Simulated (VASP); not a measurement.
Here is a VASP 6.6.1 calculation.

INCAR

```
ALGO     = Normal         # electronic algorithm
EDIFF    = 1E-6           # SCF threshold, eV
ENCUT    = 510            # plane-wave cutoff, eV
GGA      = PE             # functional
GGA_COMPAT= F            
ISIF     = 2              # what is computed and relaxed
ISMEAR   = -1             # smearing method
ISPIN    = 2              # spin polarisation
LASPH    = T              # aspherical terms in the spheres
LCHARG   = F              # write CHGCAR
LMAXMIX  = 6              # l up to which the mixer works
LORBIT   = 11             # projections on sites
LREAL    = F              # projectors in reciprocal space
LWAVE    = F              # write WAVECAR
MAGMOM   = 6.98 7.02 -0.04 -0.05 # initial moments
NBANDS   = 45             # bands
NELM     = 200            # most SCF steps
PREC     = Accurate       # precision mode
SIGMA    = 0.1            # smearing width, eV
```

Contents of KPOINTS:

```
Automatic mesh
0
Gamma
  4 4 3
  0.5 0 0.5
```

The input POSCAR:

```
CmAs
1.0
   -2.9007650000     -0.0064360000      2.9343060000
    2.9108890000     -0.0196280000      2.9444300000
   -0.0131920000      6.0028100000     -0.0260640000
Cm As
2 2
Direct
    0.0272120000      0.0155140000      0.5083980000
    0.5223050000      0.5618420000      0.0268670000
    0.0104480000      0.9112090000      0.0003890000
    0.5480640000      0.3724870000      0.4829440000
```

Potentials or basis: VASP PAW PBE potentials, release 64 (Cm, As_d).

Launch:

```console
$ cat potpaw_PBE.64/Cm/POTCAR potpaw_PBE.64/As_d/POTCAR > POTCAR
$ mpirun -np 1 vasp_std > vasp.out
```

Task: Predict the band gap on the k mesh.

Result: 0.84 eV (least direct gap 0.85 eV).

Task: What does it give for the net moment?

Result: 14.00 μB per cell.

Forces on the atoms (eV/Å):
```
Cm  -3.639  0.335 -1.474
Cm  -2.576 -0.445 -3.195
As   2.331 -0.255  3.130
As   3.884  0.364  1.540
```

Caveat: the magnetic or orbital state may not be the lowest; spin-orbit coupling is left out, which moves the levels of the heavy elements; a shifted mesh leaves out Γ, where band edges can lie; forces of over 1 eV/Å act on the atoms, so gaps and moduli don't describe the material at rest. A k mesh can miss the band edges.

Time and hardware: the PBE single point behind this (4 atoms in its input) took 15 min (wall time) on one MPI rank of Intel Xeon Platinum 8259CL (Skylake/Cascade Lake). The host was shared with other jobs, which can slow a run.
